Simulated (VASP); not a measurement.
# Cl (R-3m) in VASP: single point with PBEsol

Aim: the single point of Cl with PBEsol.

Everything below comes from runs of VASP 6.6.1. Logs are shortened: lines on timing, memory, paths and dates and some standing lists are left out, and cuts for length are marked.

## (1) The cell of the first run

The structure is trigonal, space group R-3m (No. 166). The conventional cell has a = 7.150 Å, b = 7.150 Å, c = 23.811 Å, α = 90.00°, β = 90.00°, γ = 120.00°. Within 2.7 Å of Cl (site symmetry m) lie 1 Cl at 2.01 Å. Cl (site symmetry m) has 5 Cl at 2.61 to 2.93 Å within 3.4 Å.

## (2) Single point, PBEsol

Input file INCAR:

```
SYSTEM = Cl
ALGO     = Normal         ! electronic algorithm
EDIFF    = 1E-6           ! SCF threshold, eV
ENCUT    = 500            ! plane-wave cutoff, eV
GGA      = PS             ! functional
GGA_COMPAT= .FALSE.      
ISIF     = 2              ! what is computed and relaxed
ISMEAR   = 0              ! smearing method
LASPH    = .TRUE.         ! aspherical terms in the spheres
LCHARG   = .FALSE.        ! write CHGCAR
LREAL    = .FALSE.        ! projectors in reciprocal space
LWAVE    = .FALSE.        ! write WAVECAR
NBANDS   = 54             ! bands
NELM     = 120            ! most SCF steps
PREC     = Accurate       ! precision mode
SIGMA    = 0.1            ! smearing width, eV
```

Input file KPOINTS:

```
k-points
0
G
  6 6 6
  0 0 0
```

Input file POSCAR:

```
Cl
1.0
    3.5748755577      2.0639553656      7.9371244520
   -3.5748755577      2.0639553656      7.9371244520
    0.0000000000     -4.1279107312      7.9371244520
Cl
12
Direct
    0.0478816013      0.5304727411      0.0478816013
    0.0478816013      0.0478816013      0.5304727411
    0.5304727411      0.0478816013      0.0478816013
    0.9521183987      0.4695272589      0.9521183987
    0.4695272589      0.9521183987      0.9521183987
    0.9521183987      0.9521183987      0.4695272589
    0.2071685768      0.5764563292      0.2071685768
    0.2071685768      0.2071685768      0.5764563292
    0.5764563292      0.2071685768      0.2071685768
    0.7928314232      0.4235436708      0.7928314232
    0.4235436708      0.7928314232      0.7928314232
    0.7928314232      0.7928314232      0.4235436708
```

Potentials or basis: VASP PAW PBE potentials, release 64 (Cl).

Run with:

```bash
$ cat potpaw_PBE.64/Cl/POTCAR > POTCAR
$ mpirun -np 1 vasp_std > vasp.out
```

OUTCAR:

```text
SYSTEM = Cl
   EDIFF = 1E-6
   ENCUT = 500
   GGA = PS
   ISIF = 2
   ISMEAR = 0
   LASPH = .TRUE.
   LREAL = .FALSE.
   NELM = 120
   PREC = Accurate

 ion  position               nearest neighbor table
   1  0.048  0.530  0.048-   4 2.01
   2  0.048  0.048  0.530-   6 2.01
   3  0.530  0.048  0.048-   5 2.01
   4  0.952  0.470  0.952-   1 2.01
   5  0.470  0.952  0.952-   3 2.01
   6  0.952  0.952  0.470-   2 2.01
   7  0.207  0.576  0.207-  12 2.61  11 2.61   9 2.64   8 2.64
   8  0.207  0.207  0.576-  10 2.61  11 2.61   7 2.64   9 2.64
   9  0.576  0.207  0.207-  12 2.61  10 2.61   7 2.64   8 2.64
  10  0.793  0.424  0.793-   8 2.61   9 2.61  11 2.64  12 2.64
  11  0.424  0.793  0.793-   8 2.61   7 2.61  10 2.64  12 2.64
  12  0.793  0.793  0.424-   7 2.61   9 2.61  10 2.64  11 2.64

  LATTYP: Found a trigonal (rhomboedric) cell.
 ALAT       =     8.9463730959
 COS(alpha) =     0.6806566764

  Lattice vectors:

 A1 = (   3.5748755577,   2.0639553656,   7.9371244520)
 A2 = (  -3.5748755577,   2.0639553656,   7.9371244520)
 A3 = (   0.0000000000,  -4.1279107312,   7.9371244520)

Analysis of symmetry for initial positions (statically):
=====================================================================
 Subroutine PRICEL returns:
 Original cell was already a primitive cell.

 Routine SETGRP: Setting up the symmetry group for a
 trigonal (rhombohedral) supercell.

 Subroutine GETGRP returns: Found 12 space group operations
 (whereof 12 operations were pure point group operations)
 out of a pool of 12 trial point group operations.

The static configuration has the point symmetry D_3d.

Analysis of symmetry for dynamics (positions and initial velocities):
=====================================================================
 Subroutine PRICEL returns:
 Original cell was already a primitive cell.

 Routine SETGRP: Setting up the symmetry group for a
 trigonal (rhombohedral) supercell.

 Subroutine GETGRP returns: Found 12 space group operations
 (whereof 12 operations were pure point group operations)
 out of a pool of 12 trial point group operations.

The dynamic configuration has the point symmetry D_3d.

 Subroutine INISYM returns: Found 12 space group operations
 (whereof 12 operations are pure point group operations),
 and found     1 'primitive' translations

----------------------------------------------------------------------------------------

                                     Primitive cell

  volume of cell :     351.3789

  direct lattice vectors                    reciprocal lattice vectors
     3.574875558  2.063955366  7.937124452     0.139865008  0.080751100  0.041996738
    -3.574875558  2.063955366  7.937124452    -0.139865008  0.080751100  0.041996738
     0.000000000 -4.127910731  7.937124452     0.000000000 -0.161502201  0.041996738

  length of vectors
     8.946373096  8.946373096  8.946373096     0.166873266  0.166873266  0.166873266

  position of ions in fractional coordinates (direct lattice)
     0.047881601  0.530472741  0.047881601
     0.047881601  0.047881601  0.530472741
     0.530472741  0.047881601  0.047881601
     0.952118399  0.469527259  0.952118399
     0.469527259  0.952118399  0.952118399
     0.952118399  0.952118399  0.469527259
     0.207168577  0.576456329  0.207168577
     0.207168577  0.207168577  0.576456329
     0.576456329  0.207168577  0.207168577
     0.792831423  0.423543671  0.792831423
     0.423543671  0.792831423  0.792831423
     0.792831423  0.792831423  0.423543671

  ion indices of the primitive-cell ions
   primitive index   ion index
                 1           1
                 2           2
                 3           3
                 4           4
                 5           5
                 6           6
                 7           7
                 8           8
                 9           9
                10          10
                11          11
                12          12

----------------------------------------------------------------------------------------

 KPOINTS: k-points

Automatic generation of k-mesh.
 Grid dimensions read from file:
 generate k-points for:    6    6    6

 Generating k-lattice:

  Cartesian coordinates                     Fractional coordinates (reciprocal lattice)
     0.023310835  0.013458517  0.006999456     0.166666667  0.000000000  0.000000000
    -0.023310835  0.013458517  0.006999456     0.000000000  0.166666667  0.000000000
     0.000000000 -0.026917033  0.006999456     0.000000000  0.000000000  0.166666667

  Length of vectors
     0.027812211  0.027812211  0.027812211

  Shift w.r.t. Gamma in fractional coordinates (k-lattice)
     0.000000000  0.000000000  0.000000000

 Subroutine IBZKPT returns following result:
 ===========================================

 Found     32 irreducible k-points:

 Following reciprocal coordinates:
            Coordinates               Weight
  0.000000  0.000000  0.000000      1.000000
  0.166667  0.000000  0.000000      6.000000
  0.333333  0.000000  0.000000      6.000000
  0.500000  0.000000  0.000000      3.000000
  0.166667  0.166667  0.000000      6.000000
  0.333333  0.166667  0.000000     12.000000
[... 16 lines left out ...]
  0.500000  0.500000  0.166667      6.000000
 -0.333333  0.500000  0.166667     12.000000
 [... further k-points ...]
   k-points           NKPTS =     32   k-points in BZ     NKDIM =     32   number of bands    NBANDS=     54
   number of dos      NEDOS =    301   number of ions     NIONS =     12
   total plane-waves  NPLWV = 343000
   dimension x,y,z NGX =    70 NGY =   70 NGZ =   70
   dimension x,y,z NGXF=   140 NGYF=  140 NGZF=  140
   ions per type =              12
   NGX,Y,Z   is equivalent  to a cutoff of  13.01, 13.01, 13.01 a.u.
   NGXF,Y,Z  is equivalent  to a cutoff of  26.02, 26.02, 26.02 a.u.
 SYSTEM =  Cl
   PREC   = accura    normal or accurate (medium, high low for compatibility)
   ISTART =      0    job   : 0-new  1-cont  2-samecut
   ICHARG =      2    charge: 1-file 2-atom 10-const
   ISPIN  =      1    spin polarized calculation?
   LNONCOLLINEAR =      F non collinear calculations
   LSORBIT =      F    spin-orbit coupling
   LASPH  =      T    aspherical Exc in radial PAW
   ENCUT  =  500.0 eV  36.75 Ry    6.06 a.u.  16.31 16.31 16.31*2*pi/ulx,y,z
   NELM   =    120;   NELMIN=  2; NELMDL= -5     # of ELM steps
   EDIFF  = 0.1E-05   stopping-criterion for ELM
   LREAL  =      F    real-space projection
[... 7 lines left out ...]
   TEBEG  =    0.0;   TEEND  =   0.0 temperature during run
   PSTRESS=    0.0 pullay stress
   NELECT =      84.0000    total number of electrons
   NUPDOWN=      -1.0000    fix difference up-down
   EMIN   =  10.00;   EMAX   =-10.00  energy-range for DOS
   EFERMI =   0.00;   METHOD = LEGACY
   ISMEAR =     0;   SIGMA  =   0.10  broadening in eV -4-tet -1-fermi 0-gaus
   EFERMI_NEDOS =   21; number of points for ismear=-14 and -15
   IALGO  =     38    algorithm
   IMIX   =      4    mixing-type and parameters
     AMIX     =   0.40;   BMIX     =  1.00
     AMIX_MAG =   1.60;   BMIX_MAG =  1.00
  volume/ion in A,a.u.               =      29.28       197.60
  Fermi-wavevector in a.u.,A,eV,Ry     =   1.016037  1.920031 14.045709  1.032330
  Thomas-Fermi vector in A             =   2.149357
   LORBIT       =      0    0 simple, 1 ext, 2 COOP (PROOUT), +10 PAW based schemes
   GGA     = PS    functional components
   LHFCALC =     F    Hartree Fock is set to
   AEXX    =    0.0000 exact exchange contribution
   IVDW    =     0    specifies the selected vdW correction
   LEPSILON=     F    determine dielectric tensor
   LRPA    =     F    only Hartree local field effects (RPA)
 non-spin polarized calculation
 Gauss-broadening in eV      SIGMA  =   0.10
  energy-cutoff  :      500.00
  volume of cell :      351.38
 maximum number of plane-waves:      8957
 NGX is ok and might be reduce to    70

 number of electron      83.9999998 magnetization

 Free energy of the ion-electron system (eV)
  ---------------------------------------------------
  ext. energy  EPLUGINS =         0.00000000
  ---------------------------------------------------
  free energy    TOTEN  =       -21.57397714 eV

  energy without entropy =      -21.54304238  energy(sigma->0) =      -21.55850976

 E-fermi :  -0.1199     XC(G=0):  -7.6701

 val. band max:       -0.1360278982   @ k =   0.1667   0.1667   0.0000
 cond. band min:      -0.1169793659   @ k =   0.0000   0.0000   0.0000
 fundamental gap:      0.0190485323
 Fermi energy:        -0.1199370877

 k-point     1 :       0.0000    0.0000    0.0000
  band No.  band energies     occupation
      1     -17.1182      2.00000
      2     -16.8383      2.00000
      3     -16.8383      2.00000
      4     -16.5689      2.00000
      5     -14.9977      2.00000
      6     -14.9540      2.00000
[... 46 lines left out ...]
     53       8.0103      0.00000
     54       8.0104      0.00000

 k-point     2 :       0.1667    0.0000    0.0000
  band No.  band energies     occupation
      1     -17.0988      2.00000
      2     -16.8541      2.00000
      3     -16.8383      2.00000
      4     -16.5149      2.00000
      5     -15.2238      2.00000
      6     -14.9926      2.00000
[... 46 lines left out ...]
     53       7.9718      0.00000
     54       8.0003      0.00000
[... 1195 lines left out ...]
     53       8.0284      0.00000
     54       8.0528      0.00000

 k-point    24 :      -0.3333    0.5000    0.1667
  band No.  band energies     occupation
      1     -17.0033      2.00000
      2     -16.9275      2.00000
      3     -16.8430      2.00000
      4     -16.2357      2.00000
      5     -15.8129      2.00000
      6     -15.3050      2.00000
[... 46 lines left out ...]
     53       8.1062      0.00000
     54       8.3472      0.00000

 [... further k-points ...]

------------------------ aborting loop because EDIFF is reached ----------------------------------------

  FORCE on cell =-STRESS in cart. coord.  units (eV):
  Direction    XX          YY          ZZ          XY          YZ          ZX
  --------------------------------------------------------------------------------------
  -------------------------------------------------------------------------------------
  Total       -0.1671373     -0.1671373     -0.8016271      0.0000000      0.0000000      0.0000000
  in kB       -0.7620936     -0.7620936     -3.6551675      0.0000000      0.0000000      0.0000000
  external PRESSURE =      -1.7264516 kB  Pullay stress =       0.0000000 kB

 VOLUME and BASIS-vectors are now :
 -----------------------------------------------------------------------------
  energy-cutoff  :      500.00
  volume of cell :      351.38
      direct lattice vectors                 reciprocal lattice vectors
     3.574875558  2.063955366  7.937124452     0.139865008  0.080751100  0.041996738
    -3.574875558  2.063955366  7.937124452    -0.139865008  0.080751100  0.041996738
     0.000000000 -4.127910731  7.937124452     0.000000000 -0.161502201  0.041996738

 POSITION                                       TOTAL-FORCE (eV/Angst)
 -----------------------------------------------------------------------------------
     -1.72520      0.99605      4.97051        -0.009614      0.005551     -0.149282
      0.00000     -1.99209      4.97051        -0.000000     -0.011101     -0.149282
      1.72520      0.99605      4.97051         0.009614      0.005551     -0.149282
      1.72520     -0.99605     18.84086         0.009614     -0.005551      0.149282
     -1.72520     -0.99605     18.84086        -0.009614     -0.005551      0.149282
      0.00000      1.99209     18.84086        -0.000000      0.011101      0.149282
     -1.32016      0.76219      7.86405         0.002449     -0.001414      0.009667
      0.00000     -1.52439      7.86405        -0.000000      0.002828      0.009667
      1.32016      0.76219      7.86405        -0.002449     -0.001414      0.009667
      1.32016     -0.76219     15.94732        -0.002449      0.001414     -0.009667
     -1.32016     -0.76219     15.94732         0.002449      0.001414     -0.009667
      0.00000      1.52439     15.94732        -0.000000     -0.002828     -0.009667
 -----------------------------------------------------------------------------------
    total drift:                                0.000000     -0.000000      0.000000

  FREE ENERGIE OF THE ION-ELECTRON SYSTEM (eV)
  ---------------------------------------------------
  free  energy   TOTEN  =       -21.5739771379 eV

  energy  without entropy=      -21.5430423763  energy(sigma->0) =      -21.55850976
```

Wall time 42 min (1 thread of Oxide Virtual Turin-like, shared host); peak memory 0.8 GiB.

Results:

* Free energy: -21.5740 eV
* Pressure: -0.2 GPa
* Largest force: 0.150 eV/Å
* Band gap on the k mesh: zero (bands 42 and 43 overlap by 0.18 eV)

Forces in eV/Å, atoms in the order of the input:
```
Cl  -0.010  0.006 -0.149
Cl   0.000 -0.011 -0.149
Cl   0.010  0.006 -0.149
Cl   0.010 -0.006  0.149
Cl  -0.010 -0.006  0.149
Cl   0.000  0.011  0.149
Cl   0.002 -0.001  0.010
Cl   0.000  0.003  0.010
Cl  -0.002 -0.001  0.010
Cl  -0.002  0.001 -0.010
Cl   0.002  0.001 -0.010
Cl   0.000 -0.003 -0.010
```

Stress tensor (GPa, compression positive):
```
-0.08  0.00  0.00
 0.00 -0.08  0.00
 0.00  0.00 -0.37
```

Caveat: the PAW data sets were made with another functional, which shifts forces and pressure a little.
